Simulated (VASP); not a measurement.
Wanted: the native input for a VASP 6.6.1 run.

```
Task                   : single point
Functional             : PBE
Potentials or basis    : VASP PAW PBE potentials, release 64 (Ru_pv, C)
Cutoff                 : 520 eV
k mesh                 : 2 × 2 × 2
Occupations            : methfessel-paxton, width 0.1 eV
Spin                   : no spin polarisation
Dipole correction      : no
Further INCAR settings : LREAL = Auto; ALGO = Normal; EDIFF = 1e-07; NBANDS = 278
```

The structure of Ru36C (a cell with a defect) lies in POSCAR:

```
Ru36C
1.0
    8.1680144700      0.0000000900      0.0000000000
   -4.0840073100      7.0737079900      0.0000000000
    0.0000000000      0.0000000000      8.5740128100
Ru C
36 1
Direct
    0.1091980782      0.2219377719      0.1228085406
    0.2143480325      0.0965110493      0.3689726235
    0.0956462695      0.2152479285      0.6305770845
    0.2211075772      0.1099836156      0.8767261219
    0.1085017444      0.5584994455      0.1188563655
    0.2143364194      0.4526098597      0.3689883687
    0.1094903978      0.5575286675      0.6285173721
    0.2212192118      0.4458443838      0.8767649602
    0.1084700827      0.8847560571      0.1187785722
    0.2182273361      0.7764305493      0.3774279409
    0.1095029807      0.8866764078      0.6284936959
    0.2237155681      0.7792295056      0.8744355958
    0.4449448939      0.2220334741      0.1228505279
    0.5565986116      0.1103228959      0.3711177101
    0.4517360945      0.2152275669      0.6306566272
    0.5575598493      0.1092855333      0.8808749377
    0.4451355475      0.5577817130      0.1228276681
    0.5704062929      0.4525630621      0.3689938504
    0.4517636130      0.5713174710      0.6305707864
    0.5569690840      0.4458778839      0.8767184242
    0.4424662001      0.8886199387      0.1252663162
    0.5568146868      0.7811566377      0.3710953168
    0.4477516265      0.8912598553      0.6220428075
    0.5575751313      0.7830195928      0.8807859479
    0.7783219442      0.2245064303      0.1251833912
    0.8858551282      0.1102242164      0.3710170571
    0.7756920743      0.2191837622      0.6220677667
    0.8839815118      0.1093986240      0.8807392953
    0.7820842651      0.5584369520      0.1187595613
    0.8904438679      0.4486373942      0.3774230424
    0.7802210481      0.5574394554      0.6284603393
    0.8876630851      0.4432751429      0.8743916257
    0.7784089095      0.8886216308      0.1251281079
    0.8903899408      0.7765683751      0.3775486545
    0.7756781240      0.8913647466      0.6221776335
    0.8878110948      0.7790840289      0.8743019361
    0.3330273069      0.3338906516      0.4997979470
```

These files were run (other wordings do the same):

INCAR

```
SYSTEM = Ru36C
PREC = Accurate
ENCUT = 520
EDIFF = 1E-7
ISMEAR = 1
SIGMA = 0.1
LREAL = Auto
LASPH = .True.
NELM = 100
ALGO = Normal
ISIF = 2
LWAVE = .False.
LCHARG = .True.
GGA = PE
LELF = .True.
LVHAR = .True.
NBANDS = 278
LUSENCCL = .False.
```

KPOINTS

```
Automatic mesh
0
Gamma
  2 2 2
  0 0 0
```

Potentials or basis: VASP PAW PBE potentials, release 64 (Ru_pv, C).

Run with:

```bash
$ cat potpaw_PBE.64/Ru_pv/POTCAR potpaw_PBE.64/C/POTCAR > POTCAR
$ mpirun -np 1 vasp_std > vasp.out
```

Results of the run:

| Quantity | Value |
| --- | --- |
| Pressure | 5.9 GPa |
| Largest force | 0.021 eV/Å |
| Band gap on the k mesh | zero (bands 254 and 255 overlap by 0.30 eV) |

Caveat: the k points lie up to 0.44 Å⁻¹ apart.

Run time: 9.7 min on 1 × NVIDIA H100 80GB with 1 thread of AMD EPYC 7R13 Processor (Zen 3) (shared host), peak memory 1.9 GiB.
